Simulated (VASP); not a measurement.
Here is a VASP 6.6.1 calculation.

The input INCAR:

```
SYSTEM = Si2Ru2N
PREC = Accurate
ENCUT = 600
EDIFF = 1E-7
ISMEAR = 0
SIGMA = 0.1
LREAL = .FALSE.
LASPH = .TRUE.
NELM = 150
ALGO = Normal
ISIF = 3
LWAVE = .FALSE.
LCHARG = .FALSE.
ISPIN = 2
MAGMOM = 0 0 1 1 0
LORBIT = 11
LMAXMIX = 4
GGA = PE
IBRION = 2
NSW = 90
EDIFFG = -0.04
```

File KPOINTS:

```
Automatic mesh
0
G
  6 6 2
  0 0 0
```

The input POSCAR:

```
Si2Ru2N
1.0
    2.9430462500      0.0000000000      0.0000000000
   -1.4715231200      2.5487528100      0.0000000000
    0.0000000000      0.0000000000      7.6947738800
Si Ru N
2 2 1
Direct
    0.3333333300      0.6666666700      0.1410000000
    0.6666666700      0.3333333300      0.8590000000
    0.3333333300      0.6666666700      0.6670000000
    0.6666666700      0.3333333300      0.3330000000
    0.0000000000      0.0000000000      0.0000000000
```

Potentials or basis: VASP PAW PBE potentials, release 64 (Si, Ru_pv, N).

Command:

```bash
$ cat potpaw_PBE.64/Si/POTCAR potpaw_PBE.64/Ru_pv/POTCAR potpaw_PBE.64/N/POTCAR > POTCAR
$ mpirun -np 1 vasp_std > vasp.out
```

Task: Estimate the relaxed volume.

Result: 11.46 Å³/atom.

Task: What does it give for the relaxed cell?

Result: a = 2.812 Å, b = 2.812 Å, c = 8.370 Å, α = 90.00°, β = 90.00°, γ = 120.00°.

Task: Estimate the net moment.

Result: 0.00 μB per cell.

Task: Predict the space group after relaxing (to 0.1 Å).

Result: P-3m1 (No. 164).

Forces on the atoms (eV/Å):
```
Si   0.000  0.000 -0.007
Si   0.000  0.000  0.007
Ru   0.000  0.000  0.019
Ru   0.000  0.000 -0.019
N    0.000  0.000  0.000
```

Caveat: the k points lie up to 0.43 Å⁻¹ apart in the final cell.

The PBE cell relaxation behind this (5 atoms in its input) needed 3.5 min of wall time on one MPI rank of Intel Xeon 6975P-C (Granite Rapids). The host was shared with other jobs.
